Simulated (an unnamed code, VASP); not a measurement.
**Ge2TeO3 in VASP and in the unnamed code**

```
Ge Te O
1.0
     4.43570    0.00000    0.00000
    -2.21785    3.84143    0.00000
     0.00000    0.00000    6.67798
Ge Te O
2 1 3
Direct
  0.33333 0.66667 0.50000
  0.66667 0.33333 0.50000
  0.00000 0.00000 0.50000
  0.33333 0.66667 0.00000
  0.66667 0.33333 0.00000
  0.00000 0.00000 0.00000
```

Alike in both runs: task relaxation of cell and atoms; functional PBE; k mesh 6 × 6 × 4; occupations gaussian, width 0.1 eV; no spin polarisation.

|  | VASP | unnamed code |
| --- | --- | --- |
| version | VASP 6.6.1 | unnamed code |
| potentials or method | VASP PAW PBE potentials, release 64 (Ge_d, Te, O) | scalar-relativistic, plane waves, PAW |
| plane-wave cutoff (eV) | 600 | 420 |
| valence electrons in the cell | 52 | 62 |

VASP gave:

| Quantity | Value |
| --- | --- |
| gap on the k mesh at the Fermi level, each at its own relaxed structure (eV) | none |
| relaxed volume (Å³/atom) | 16.27 |
| relaxed length of the cell vector where the two differ most in proportion (Å) | 5.429 |

Task: Estimate the unnamed code's values.

Result: gap on the k mesh at the Fermi level, each at its own relaxed structure (eV): none; relaxed volume (Å³/atom): 16.81; relaxed length of the cell vector where the two differ most in proportion (Å): 5.515.

A gap of «none» marks a metal or a gap that the smearing closes. VASP's potentials hold 52 valence electrons a cell and the unnamed code's 62, so a difference there can come from the potentials and not from the codes.

Spin-orbit coupling is off throughout.

Cost of the runs:

- unnamed code: 116 s of wall time on 1 thread of an Intel Xeon Platinum 8488C (Sapphire Rapids), started by `dft run input.yaml --threads 1 --pin off --max-ram 2560MiB --backend cpu --events-out ev --progress --plain --runs-dir out`.

Each run was timed once on a shared host, so it is rough. The unnamed code's time covers its whole relaxation, of 20 steps. The unnamed code was a development build. These times show the scale of the cost.
